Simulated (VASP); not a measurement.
# Zr2Sc (Fm-3m) in VASP: a series of runs

The runs below take Zr2Sc through single point, with PBE.

Program: VASP 6.6.1. These are calculated values, not measurements. Logs are shortened: lines on timing, memory, paths and dates and some standing lists are left out, and cuts for length are marked.

### Step 1. The cell of the first run

It takes space group Fm-3m (No. 225, cubic). Conventional cell: a = 6.848 Å, b = 6.848 Å, c = 6.848 Å, α = 90.00°, β = 90.00°, γ = 90.00°. Within 3.9 Å of Zr (site symmetry -43m) lie 4 Sc at 2.97 Å and 6 Zr at 3.42 Å. Within 3.9 Å of Sc (site symmetry m-3m) lie 8 Zr at 2.97 Å.

### Step 2. Single point, PBE

The input, INCAR:

```
PREC = Accurate
ENCUT = 500
EDIFF = 1E-6
ISMEAR = 0
SIGMA = 0.1
LREAL = F
LASPH = T
NELM = 120
ALGO = Normal
ISIF = 2
LWAVE = F
LCHARG = T
GGA = PE
LELF = T
LVHAR = T
NBANDS = 24
GGA_COMPAT = F
```

The input, KPOINTS:

```
regular mesh
0
Gamma
  12 12 12
```

The input, POSCAR:

```
Zr2Sc
1.0
    0.0000000000      3.4238226417      3.4238226417
    3.4238226417      0.0000000000      3.4238226417
    3.4238226417      3.4238226417      0.0000000000
Zr Sc
2 1
Direct
    0.2500000000      0.2500000000      0.2500000000
    0.7500000000      0.7500000000      0.7500000000
    0.0000000000      0.0000000000      0.0000000000
```

Potentials or basis: VASP PAW PBE potentials, release 64 (Zr_sv, Sc_sv).

Run with:

```
$ cat potpaw_PBE.64/Zr_sv/POTCAR potpaw_PBE.64/Sc_sv/POTCAR > POTCAR
$ mpirun -np 1 vasp_std > vasp.out
```

OUTCAR:

```text
PREC = Accurate
   ENCUT = 500
   EDIFF = 1E-6
   ISMEAR = 0
   LREAL = F
   LASPH = T
   NELM = 120
   ISIF = 2
   GGA = PE

 ion  position               nearest neighbor table
   1  0.250  0.250  0.250-   3 2.97   3 2.97   3 2.97   3 2.97   2 3.42   2 3.42   2 3.42   2 3.42
                             2 3.42   2 3.42
   2  0.750  0.750  0.750-   3 2.97   3 2.97   3 2.97   3 2.97   1 3.42   1 3.42   1 3.42   1 3.42
                             1 3.42   1 3.42
   3  0.000  0.000  0.000-   2 2.97   2 2.97   2 2.97   1 2.97   2 2.97   1 2.97   1 2.97   1 2.97

  LATTYP: Found a face centered cubic cell.
 ALAT       =     6.8476452834

  Lattice vectors:

 A1 = (   0.0000000000,   3.4238226417,   3.4238226417)
 A2 = (   3.4238226417,   0.0000000000,   3.4238226417)
 A3 = (   3.4238226417,   3.4238226417,   0.0000000000)

Analysis of symmetry for initial positions (statically):
=====================================================================
 Subroutine PRICEL returns:
 Original cell was already a primitive cell.

 Routine SETGRP: Setting up the symmetry group for a
 face centered cubic supercell.

 Subroutine GETGRP returns: Found 48 space group operations
 (whereof 48 operations were pure point group operations)
 out of a pool of 48 trial point group operations.

The static configuration has the point symmetry O_h .

Analysis of symmetry for dynamics (positions and initial velocities):
=====================================================================
 Subroutine PRICEL returns:
 Original cell was already a primitive cell.

 Routine SETGRP: Setting up the symmetry group for a
 face centered cubic supercell.

 Subroutine GETGRP returns: Found 48 space group operations
 (whereof 48 operations were pure point group operations)
 out of a pool of 48 trial point group operations.

The dynamic configuration has the point symmetry O_h .

 Subroutine INISYM returns: Found 48 space group operations
 (whereof 48 operations are pure point group operations),
 and found     1 'primitive' translations

----------------------------------------------------------------------------------------

                                     Primitive cell

  volume of cell :      80.2719

  direct lattice vectors                    reciprocal lattice vectors
     0.000000000  3.423822642  3.423822642    -0.146035602  0.146035602  0.146035602
     3.423822642  0.000000000  3.423822642     0.146035602 -0.146035602  0.146035602
     3.423822642  3.423822642  0.000000000     0.146035602  0.146035602 -0.146035602

  length of vectors
     4.842016415  4.842016415  4.842016415     0.252941082  0.252941082  0.252941082

  position of ions in fractional coordinates (direct lattice)
     0.250000000  0.250000000  0.250000000
     0.750000000  0.750000000  0.750000000
     0.000000000  0.000000000  0.000000000

  ion indices of the primitive-cell ions
   primitive index   ion index
                 1           1
                 2           2
                 3           3

----------------------------------------------------------------------------------------

 KPOINTS: regular mesh

Automatic generation of k-mesh.
 Grid dimensions read from file:
 generate k-points for:   12   12   12

 Generating k-lattice:

  Cartesian coordinates                     Fractional coordinates (reciprocal lattice)
    -0.012169633  0.012169633  0.012169633     0.083333333  0.000000000  0.000000000
     0.012169633 -0.012169633  0.012169633     0.000000000  0.083333333  0.000000000
     0.012169633  0.012169633 -0.012169633     0.000000000  0.000000000  0.083333333

  Length of vectors
     0.021078424  0.021078424  0.021078424

  Shift w.r.t. Gamma in fractional coordinates (k-lattice)
     0.000000000  0.000000000  0.000000000

 Subroutine IBZKPT returns following result:
 ===========================================

 Found     72 irreducible k-points:

 Following reciprocal coordinates:
            Coordinates               Weight
  0.000000  0.000000  0.000000      1.000000
  0.083333  0.000000  0.000000      8.000000
  0.166667  0.000000  0.000000      8.000000
  0.250000  0.000000  0.000000      8.000000
  0.333333  0.000000  0.000000      8.000000
  0.416667  0.000000  0.000000      8.000000
[... 16 lines left out ...]
  0.500000  0.166667  0.000000     24.000000
 -0.416667  0.166667  0.000000     24.000000
 [... further k-points ...]
   k-points           NKPTS =     72   k-points in BZ     NKDIM =     72   number of bands    NBANDS=     24
   number of dos      NEDOS =    301   number of ions     NIONS =      3
   total plane-waves  NPLWV =  46656
   dimension x,y,z NGX =    36 NGY =   36 NGZ =   36
   dimension x,y,z NGXF=    72 NGYF=   72 NGZF=   72
   ions per type =               2   1
   NGX,Y,Z   is equivalent  to a cutoff of  12.36, 12.36, 12.36 a.u.
   NGXF,Y,Z  is equivalent  to a cutoff of  24.72, 24.72, 24.72 a.u.
 SYSTEM =  unknown system
   PREC   = accura    normal or accurate (medium, high low for compatibility)
   ISTART =      0    job   : 0-new  1-cont  2-samecut
   ICHARG =      2    charge: 1-file 2-atom 10-const
   ISPIN  =      1    spin polarized calculation?
   LNONCOLLINEAR =      F non collinear calculations
   LSORBIT =      F    spin-orbit coupling
   LASPH  =      T    aspherical Exc in radial PAW
   ENCUT  =  500.0 eV  36.75 Ry    6.06 a.u.   8.83  8.83  8.83*2*pi/ulx,y,z
   NELM   =    120;   NELMIN=  2; NELMDL= -5     # of ELM steps
   EDIFF  = 0.1E-05   stopping-criterion for ELM
   LREAL  =      F    real-space projection
   EDIFFG = 0.1E-04   stopping-criterion for IOM
   NSW    =      0    number of steps for IOM
   IBRION =     -1    ionic relax: 0-MD 1-quasi-New 2-CG
   NFREE  =      0    steps in history (QN), initial steepest desc. (CG)
   ISIF   =      2    stress and relaxation
   ISYM   =      2    0-nonsym 1-usesym 2-fastsym
   POTIM  = 0.5000    time-step for ionic-motion
   TEBEG  =    0.0;   TEEND  =   0.0 temperature during run
   PSTRESS=    0.0 pullay stress
   NELECT =      35.0000    total number of electrons
   NUPDOWN=      -1.0000    fix difference up-down
   EMIN   =  10.00;   EMAX   =-10.00  energy-range for DOS
   EFERMI =   0.00;   METHOD = LEGACY
   ISMEAR =     0;   SIGMA  =   0.10  broadening in eV -4-tet -1-fermi 0-gaus
   EFERMI_NEDOS =   21; number of points for ismear=-14 and -15
   IALGO  =     38    algorithm
   IMIX   =      4    mixing-type and parameters
     AMIX     =   0.40;   BMIX     =  1.00
     AMIX_MAG =   1.60;   BMIX_MAG =  1.00
  volume/ion in A,a.u.               =      26.76       180.57
  Fermi-wavevector in a.u.,A,eV,Ry     =   1.241394  2.345894 20.967376  1.541059
  Thomas-Fermi vector in A             =   2.375793
   LORBIT       =      0    0 simple, 1 ext, 2 COOP (PROOUT), +10 PAW based schemes
   GGA     = PE    functional components
   LHFCALC =     F    Hartree Fock is set to
   AEXX    =    0.0000 exact exchange contribution
   IVDW    =     0    specifies the selected vdW correction
   LEPSILON=     F    determine dielectric tensor
   LRPA    =     F    only Hartree local field effects (RPA)
 non-spin polarized calculation
 Gauss-broadening in eV      SIGMA  =   0.10
  energy-cutoff  :      500.00
  volume of cell :       80.27
 maximum number of plane-waves:      2085
   NGX = 17   NGY = 17   NGZ = 17

 number of electron      34.9999996 magnetization

 Free energy of the ion-electron system (eV)
  ---------------------------------------------------
  ext. energy  EPLUGINS =         0.00000000
  ---------------------------------------------------
  free energy    TOTEN  =       -20.46233132 eV

  energy without entropy =      -20.43188849  energy(sigma->0) =      -20.44710991

 E-fermi :   5.7321     XC(G=0): -10.0312

 val. band max:        5.7310530520   @ k =  -0.2500   0.2500   0.0000
 cond. band min:       5.7370853750   @ k =  -0.3333   0.1667   0.0000
 fundamental gap:      0.0060323231
 Fermi energy:         5.7321107858

 k-point     1 :       0.0000    0.0000    0.0000
  band No.  band energies     occupation
      1     -43.2184      2.00000
      2     -43.0358      2.00000
      3     -42.9803      2.00000
      4     -21.8944      2.00000
      5     -21.8944      2.00000
      6     -21.8944      2.00000
[... 16 lines left out ...]
     23       9.5635      0.00000
     24       9.5690      0.00000

 k-point     2 :       0.0833    0.0000    0.0000
  band No.  band energies     occupation
      1     -43.2149      2.00000
      2     -43.0368      2.00000
      3     -42.9828      2.00000
      4     -21.8976      2.00000
      5     -21.8976      2.00000
      6     -21.8970      2.00000
[... 16 lines left out ...]
     23       9.3822      0.00000
     24       9.3897      0.00000

 k-point     3 :       0.1667    0.0000    0.0000
  band No.  band energies     occupation
      1     -43.2049      2.00000
      2     -43.0399      2.00000
      3     -42.9900      2.00000
      4     -21.9060      2.00000
      5     -21.9060      2.00000
      6     -21.9022      2.00000
[... 16 lines left out ...]
     23       8.9533      0.00000
     24       8.9533      0.00000

 k-point     4 :       0.2500    0.0000    0.0000
  band No.  band energies     occupation
      1     -43.1896      2.00000
      2     -43.0450      2.00000
      3     -43.0004      2.00000
      4     -21.9172      2.00000
      5     -21.9172      2.00000
      6     -21.9054      2.00000
[... 16 lines left out ...]
     23       8.4191      0.00000
     24       8.4191      0.00000

 k-point     5 :       0.3333    0.0000    0.0000
  band No.  band energies     occupation
      1     -43.1713      2.00000
      2     -43.0526      2.00000
      3     -43.0114      2.00000
      4     -21.9278      2.00000
      5     -21.9278      2.00000
      6     -21.9041      2.00000
[... 451 lines left out ...]
 k-point    22 :       0.4167    0.1667    0.0000
  band No.  band energies     occupation
      1     -43.1548      2.00000
      2     -43.0562      2.00000
      3     -43.0246      2.00000
      4     -21.9528      2.00000
      5     -21.9413      2.00000
      6     -21.8886      2.00000
[... 16 lines left out ...]
     23       7.5452      0.00000
     24       8.1902      0.00000

 k-point    23 :       0.5000    0.1667    0.0000
  band No.  band energies     occupation
      1     -43.1403      2.00000
      2     -43.0643      2.00000
      3     -43.0310      2.00000
      4     -21.9538      2.00000
      5     -21.9393      2.00000
      6     -21.8966      2.00000
[... 16 lines left out ...]
     23       7.3400      0.00000
     24       7.8275      0.00000

 k-point    24 :      -0.4167    0.1667    0.0000
  band No.  band energies     occupation
      1     -43.1380      2.00000
      2     -43.0660      2.00000
      3     -43.0317      2.00000
      4     -21.9489      2.00000
      5     -21.9359      2.00000
      6     -21.9053      2.00000
[... 16 lines left out ...]
     23       7.3008      0.00000
     24       7.6768      0.00000

 [... further k-points ...]

------------------------ aborting loop because EDIFF is reached ----------------------------------------

  FORCE on cell =-STRESS in cart. coord.  units (eV):
  Direction    XX          YY          ZZ          XY          YZ          ZX
  --------------------------------------------------------------------------------------
  -------------------------------------------------------------------------------------
  Total        0.0120933      0.0120933      0.0120933     -0.0000000     -0.0000000     -0.0000000
  in kB        0.2413749      0.2413749      0.2413749     -0.0000000     -0.0000000     -0.0000000
  external PRESSURE =       0.2413749 kB  Pullay stress =       0.0000000 kB

 VOLUME and BASIS-vectors are now :
 -----------------------------------------------------------------------------
  energy-cutoff  :      500.00
  volume of cell :       80.27
      direct lattice vectors                 reciprocal lattice vectors
     0.000000000  3.423822642  3.423822642    -0.146035602  0.146035602  0.146035602
     3.423822642  0.000000000  3.423822642     0.146035602 -0.146035602  0.146035602
     3.423822642  3.423822642  0.000000000     0.146035602  0.146035602 -0.146035602

 POSITION                                       TOTAL-FORCE (eV/Angst)
 -----------------------------------------------------------------------------------
      1.71191      1.71191      1.71191        -0.000000      0.000000     -0.000000
      5.13573      5.13573      5.13573         0.000000     -0.000000      0.000000
      0.00000      0.00000      0.00000         0.000000     -0.000000      0.000000
 -----------------------------------------------------------------------------------
    total drift:                                0.000000      0.000000      0.000000

  FREE ENERGIE OF THE ION-ELECTRON SYSTEM (eV)
  ---------------------------------------------------
  free  energy   TOTEN  =       -20.4623313230 eV

  energy  without entropy=      -20.4318884880  energy(sigma->0) =      -20.44710991
```

Wall time 94 s (1 thread of Intel Xeon 8481C, shared host); peak memory 0.28 GiB.

Results:

| Item | Value |
| --- | --- |
| Free energy | -20.4623 eV |
| Pressure | 0.0 GPa |
| Band gap on the k mesh | zero (an odd number of electrons rules out a gap without spin polarisation) |

Levels at points of the mesh, in eV from the Fermi level:
```
           k point  band 13  band 14  band 15  band 16  band 17  band 18  band 19  band 20  band 21  band 22
(0.00, 0.00, 0.00)    -4.78    -1.59    -1.59    -0.72    -0.72    -0.72     0.82     0.82     0.82     3.83
(0.50, 0.00, 0.00)    -2.46    -1.86    -0.52    -0.52    -0.13     0.05     0.05     0.26     0.26     1.53
(0.50, 0.50, 0.00)    -2.22    -2.05    -1.59    -0.95    -0.36     0.23     0.23     1.59     1.59     1.94
```

### Step 3. Single point, PBE

This run uses another cell than the first one, of 16.90 Å³/atom.

The input, INCAR:

```
PREC = Accurate
ENCUT = 500
EDIFF = 1E-6
ISMEAR = 0
SIGMA = 0.1
LREAL = False
LASPH = True
NELM = 120
ALGO = Normal
ISIF = 2
LWAVE = False
LCHARG = True
GGA = PE
LELF = True
LVHAR = True
NBANDS = 24
GGA_COMPAT = False
```

The input, KPOINTS:

```
regular mesh
0
Gamma
  6 6 6
```

The input, POSCAR:

```
Zr2Sc
1.0
    0.0000000000      2.9377215037      2.9377215037
    2.9377215037      0.0000000000      2.9377215037
    2.9377215037      2.9377215037      0.0000000000
Zr Sc
2 1
Direct
    0.2500000000      0.2500000000      0.2500000000
    0.7500000000      0.7500000000      0.7500000000
    0.0000000000      0.0000000000      0.0000000000
```

Potentials or basis: VASP PAW PBE potentials, release 64 (Zr_sv, Sc_sv).

Run with:

```
$ cat potpaw_PBE.64/Zr_sv/POTCAR potpaw_PBE.64/Sc_sv/POTCAR > POTCAR
$ mpirun -np 1 vasp_std > vasp.out
```

It took 20 s on 1 thread of Intel Xeon 8481C, shared host; peak memory 0.17 GiB.

It converged, with:

```
Free energy            : -17.0198 eV
Pressure               : 48.6 GPa
Band gap on the k mesh : zero (an odd number of electrons rules out a gap without spin polarisation)
```

Levels at points of the mesh, in eV from the Fermi level:
```tsv
k point	band 15	band 16	band 17	band 18	band 19	band 20	band 21	band 22
(0.00, 0.00, 0.00)	-3.19	-1.09	-1.09	-1.09	1.68	1.68	1.68	5.89
(0.50, 0.00, 0.00)	-1.28	-1.08	-0.24	-0.09	-0.09	1.00	1.00	2.26
(0.50, 0.50, 0.00)	-1.79	-1.16	-0.03	-0.03	0.89	2.07	2.39	2.39
```

Caveat: the cell stands under pressure.

The gap in the log of VASP goes by the Fermi energy; the results here count the filled bands.